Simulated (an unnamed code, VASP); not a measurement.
## Two plane-wave programs on Ga

INCAR

```
SYSTEM = Ga
PREC = Accurate
ENCUT = 520
EDIFF = 1E-6
ISMEAR = 0
SIGMA = 0.15
LREAL = .False.
LASPH = .True.
NELM = 100
ALGO = Fast
ISIF = 2
LWAVE = .False.
LCHARG = .False.
GGA = PS
NBANDS = 12
```

Contents of KPOINTS:

```
Automatic mesh
0
Gamma
  24 24 24
  0 0 0
```

Contents of POSCAR:

```
Ga
1.0
   -1.4040000000      1.4040000000      2.3070150000
    1.4040000000     -1.4040000000      2.3070150000
    1.4040000000      1.4040000000     -2.3070150000
Ga
1
Direct
    0.0000000000      0.0000000000      0.0000000000
```

Input for the unnamed code:

```yaml
crystal:
  lattice:
    - [-1.404, 1.404, 2.307015]
    - [1.404, -1.404, 2.307015]
    - [1.404, 1.404, -2.307015]
  atoms:
    - { symbol: Ga, position: [0.0, 0.0, 0.0] }
basis:
  ecutwfc: 420
kpoints:
  mp_grid: { grid: [24, 24, 24] }
hamiltonian:
  xc: pbesol
scf:
  occupations: { method: gaussian, width: 0.15 }
output:
  forces: true
  stress: true
  eigenvalues: true
```

Change from the starting cell: strain +0.0350 x Voigt [0, 0, 1, 0, 0, 0], atoms carried along.

Alike in both runs: task single point; functional PBEsol; k mesh 24 × 24 × 24; occupations gaussian, width 0.15 eV; no spin polarisation.

|  | VASP | unnamed code |
| --- | --- | --- |
| version | VASP 6.6.1 | unnamed code |
| potentials or method | VASP PAW PBE potentials, release 64 (Ga_d) | scalar-relativistic, plane waves, PAW |
| plane-wave cutoff (eV) | 520 | 420 |
| valence electrons in the cell | 13 | 13 |

The unnamed code gave:

* gap on the k mesh at the Fermi level (eV): none
* pressure (GPa): -1.5
* traceless stress, the component that is largest in VASP (GPa): -0.27

**Question.** Which values does VASP return?

**Answer.** gap on the k mesh at the Fermi level (eV): none; pressure (GPa): -1.4; traceless stress, the component that is largest in VASP (GPa): -0.28.

VASP's potentials were made for PBE, not for PBEsol. A gap of «none» marks a metal or a gap that the smearing closes. The functional is the same, so the differences come from potentials, cutoffs and numerics.

Cost of the runs:

- unnamed code: 10 s of wall time on 1 thread of an Arm Neoverse V2, started by `dft run input.yaml --threads 1 --pin off --max-ram 2560MiB --backend cpu --events-out ev --progress --plain --runs-dir out`.

Each time is that of a single run on a host shared with other jobs, which can slow it. A run may also have computed things that aren't shown. The unnamed code was a development build.
